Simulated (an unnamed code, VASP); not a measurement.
## SnSe: VASP beside the unnamed code

Contents of POSCAR:

```
SnSe
1.0
    3.4278133136      0.0000000000      0.0000000000
    0.0000000000      3.4278133136      0.0000000000
    0.0000000000      0.0000000000      3.4278133136
Sn Se
1 1
Direct
    0.0000000000      0.0000000000      0.0000000000
    0.5000000000      0.5000000000      0.5000000000
```

INCAR.step1

```
  PREC = Accurate
  ENCUT = 550
  ISMEAR = 0
  SIGMA = 0.1
  LREAL = False
  LASPH = True
  NELM = 120
  NBANDS = 17
  GGA = PE
  ALGO = Normal
  EDIFF = 1E-5
  LWAVE = True
  LCHARG = False
  GGA_COMPAT = False
```

Contents of INCAR.step2:

```
  PREC = Accurate
  ENCUT = 550
  EDIFF = 1E-6
  ISMEAR = 0
  SIGMA = 0.1
  LREAL = False
  LASPH = True
  NELM = 120
  ALGO = Normal
  ISIF = 2
  LWAVE = False
  LCHARG = False
  METAGGA = R2SCAN
  LMIXTAU = True
  NBANDS = 17
  ISTART = 1
  GGA_COMPAT = False
```

KPOINTS

```
regular mesh
0
Gamma
  20 20 20
```

Input for the unnamed code:

```yaml
crystal:
  lattice:
    - [3.4278133136, 0.0, 0.0]
    - [0.0, 3.4278133136, 0.0]
    - [0.0, 0.0, 3.4278133136]
  atoms:
    - { symbol: Sn, position: [0.0, 0.0, 0.0] }
    - { symbol: Se, position: [0.5, 0.5, 0.5] }
scf:
  occupations: { method: gaussian, width: 0.1 }
output:
  forces: true
  stress: true
  eigenvalues: true
hamiltonian:
  xc: r2scan
basis:
  ecutwfc: 500
kpoints:
  mp_grid: { grid: [20, 20, 20] }
```

Alike in both runs: task single point; functional r2SCAN; k mesh 20 × 20 × 20; occupations gaussian, width 0.1 eV; no spin polarisation.

|  | VASP | unnamed code |
| --- | --- | --- |
| version | VASP 6.6.1 | unnamed code |
| potentials or method | VASP PAW PBE potentials, release 64 (Sn_d, Se) | scalar-relativistic, plane waves, PAW |
| plane-wave cutoff (eV) | 550 | 500 |
| valence electrons in the cell | 20 | 30 |

```tsv
	VASP	unnamed code	unnamed code less VASP
gap on the k mesh at the Fermi level (eV)	none	none	-
pressure (GPa)	15.9	15.8	-0.13
```

VASP's potentials were made for PBE, not for r2SCAN. A gap of «none» marks a metal or a gap that the smearing closes. The functional is the same, so the differences come from potentials, cutoffs and numerics. VASP's potentials hold 20 valence electrons a cell and the unnamed code's 30, so a difference there can come from the potentials and not from the codes.

How long it took:

- unnamed code: 22 s of wall time on 1 thread of an Intel Xeon at 2.3 GHz, started by `dft run input.yaml --threads 1 --pin off --max-ram 2867MiB --backend cpu --events-out ev --progress --plain --runs-dir out`.

Each run was timed once on a host shared with other jobs, which can slow it. A run may also have computed things that aren't shown. The unnamed code was a development build. These times show the scale of the cost.
